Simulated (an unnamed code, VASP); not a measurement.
## One calculation of Al6H, two programs

Contents of INCAR:

```
  PREC = Accurate
  ENCUT = 520
  EDIFF = 1E-6
  ISMEAR = 0
  SIGMA = 0.1
  LREAL = F
  LASPH = T
  NELM = 100
  ALGO = Normal
  ISIF = 2
  LWAVE = F
  LCHARG = T
  LDIPOL = T
  IDIPOL = 3
  DIPOL = 0.5 0.5 0.296
  GGA = PE
  LELF = T
  LVHAR = T
  LVACPOTAV = T
  NBANDS = 32
```

The input KPOINTS:

```
regular mesh
0
Gamma
  6 6 1
```

POSCAR

```
Al6H
1.0
    5.7143028096      0.0000000000      0.0000000000
   -2.8571514048      4.9487313980      0.0000000000
    0.0000000000      0.0000000000     22.6016424636
Al H
12 2
Direct
    0.3333333333      0.1666666667      0.1769782885
    0.3333333333      0.6666666667      0.1769782885
    0.8333333333      0.1666666667      0.1769782885
    0.8333333333      0.6666666667      0.1769782885
    0.1666666667      0.3333333333      0.2787817904
    0.1666666667      0.8333333333      0.2787817904
    0.6666666667      0.3333333333      0.2787817904
    0.6666666667      0.8333333333      0.2787817904
    0.0000000000      0.0000000000      0.3805759903
    0.0000000000      0.5000000000      0.3805759903
    0.5000000000      0.0000000000      0.3805759903
    0.5000000000      0.5000000000      0.3805759903
    0.1370922758      0.2741845515      0.4004860478
    0.3629077242      0.7258154485      0.4004860478
```

Input for the unnamed code:

```yaml
crystal:
  lattice:
    - [5.7143028096, 0.0, 0.0]
    - [-2.8571514048, 4.948731398, 0.0]
    - [0.0, 0.0, 22.6016424636]
  atoms:
    - { symbol: Al, position: [0.3333333333, 0.1666666667, 0.1769782885] }
    - { symbol: Al, position: [0.3333333333, 0.6666666667, 0.1769782885] }
    - { symbol: Al, position: [0.8333333333, 0.1666666667, 0.1769782885] }
    - { symbol: Al, position: [0.8333333333, 0.6666666667, 0.1769782885] }
    - { symbol: Al, position: [0.1666666667, 0.3333333333, 0.2787817904] }
    - { symbol: Al, position: [0.1666666667, 0.8333333333, 0.2787817904] }
    - { symbol: Al, position: [0.6666666667, 0.3333333333, 0.2787817904] }
    - { symbol: Al, position: [0.6666666667, 0.8333333333, 0.2787817904] }
    - { symbol: Al, position: [0.0, 0.0, 0.3805759903] }
    - { symbol: Al, position: [0.0, 0.5, 0.3805759903] }
    - { symbol: Al, position: [0.5, 0.0, 0.3805759903] }
    - { symbol: Al, position: [0.5, 0.5, 0.3805759903] }
    - { symbol: H, position: [0.1370922758, 0.2741845515, 0.4004860478] }
    - { symbol: H, position: [0.3629077242, 0.7258154485, 0.4004860478] }
basis:
  ecutwfc: 420
kpoints:
  mp_grid: { grid: [6, 6, 1] }
hamiltonian:
  xc: pbe
scf:
  occupations: { method: gaussian, width: 0.1 }
output:
  forces: true
  eigenvalues: true
efield:
  axis: 3
  dipole_correction: true
  ramp_width: 0.04
```

Alike in both runs: task single point; functional PBE; k mesh 6 × 6 × 1; occupations gaussian, width 0.1 eV; no spin polarisation.

|  | VASP | unnamed code |
| --- | --- | --- |
| version | VASP 6.6.1 | unnamed code |
| potentials or method | VASP PAW PBE potentials, release 64 (Al, H) | scalar-relativistic, plane waves, PAW |
| plane-wave cutoff (eV) | 520 | 420 |
| valence electrons in the cell | 38 | 38 |

|  | VASP | unnamed code | unnamed code less VASP |
| --- | --- | --- | --- |
| gap on the k mesh at the Fermi level (eV) | none | none | - |
| rms of the force components (eV/Å) | 1.335 | 1.338 | +0.0026 |
| work function, face that differs most (eV) | 3.85 | 3.84 | -0.002 |

Atom by atom the forces differ by 0.003 eV/Å (rms over components). A gap of «none» marks a metal or a gap that the smearing closes. The functional is the same, so the differences come from potentials, cutoffs and numerics.

How long it took:

|  | unnamed code | VASP |
| --- | --- | --- |
| wall time | 5 s | not given |
| run on | 4 threads | 1 core |
| processor | Arm Neoverse V2 | AMD EPYC 9R45 (Zen 5) |
| launch command | `dft run input.yaml --threads 4 --pin off --max-ram 12288MiB --backend cpu --events-out ev --progress --plain --runs-dir out` | `mpirun -np 1 vasp_std > vasp.out` |

Each time is that of a single run on a shared host, so it is rough. A time includes anything else that the run computed. The unnamed code was a development build.
